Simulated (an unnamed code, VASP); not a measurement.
**SiC in VASP and in the unnamed code**

```
Si C
1.0
     3.05924    0.00000    0.00000
    -1.52962    2.64938    0.00000
     0.00000    0.00000   15.01087
Si C
6 6
Direct
  0.00000 0.00000 0.12504
  0.00000 0.00000 0.62504
  0.33333 0.66667 0.29182
  0.66667 0.33333 0.79182
  0.33333 0.66667 0.95831
  0.66667 0.33333 0.45831
  0.00000 0.00000 0.99969
  0.00000 0.00000 0.49969
  0.33333 0.66667 0.16683
  0.66667 0.33333 0.66683
  0.33333 0.66667 0.83332
  0.66667 0.33333 0.33332
```

Alike in both runs: functional LDA; k mesh 12 × 12 × 2; occupations gaussian, width 0.02 eV; no spin polarisation.

The unnamed code relaxed the structure, and its values are those at the end. VASP's run is a single point on that final structure, the one shown.

|  | VASP | unnamed code |
| --- | --- | --- |
| version | VASP 6.6.1 | unnamed code |
| potentials or method | VASP PAW LDA potentials, release 64 (Si, C) | scalar-relativistic, plane waves, PAW |
| plane-wave cutoff (eV) | 600 | 520 |
| valence electrons in the cell | 48 | 48 |

|  | VASP | unnamed code | unnamed code less VASP |
| --- | --- | --- | --- |
| gap on the k mesh at the Fermi level (eV) | 1.97 | 1.98 | +0.011 |
| least direct gap on the mesh (eV) | 3.07 | 3.09 | +0.014 |
| pressure (GPa) | 0.2 | 0.0 | -0.24 |

The unnamed code warns that its potentials were made for another functional, while VASP's fit it. LDA's correlation is that of Perdew and Zunger in VASP and of Perdew and Wang (1992) in the unnamed code.

How long it took:

- unnamed code: 36 s of wall time on 4 threads of an Arm Neoverse V1, started by `dft run input.yaml --threads 4 --pin off --max-ram 8192MiB --backend cpu --events-out ev --progress --plain --runs-dir out`.

Each run was timed once on a shared host, so it is rough. The unnamed code's time covers its whole relaxation, of 6 steps. The unnamed code was a development build. These times show the scale of the cost.
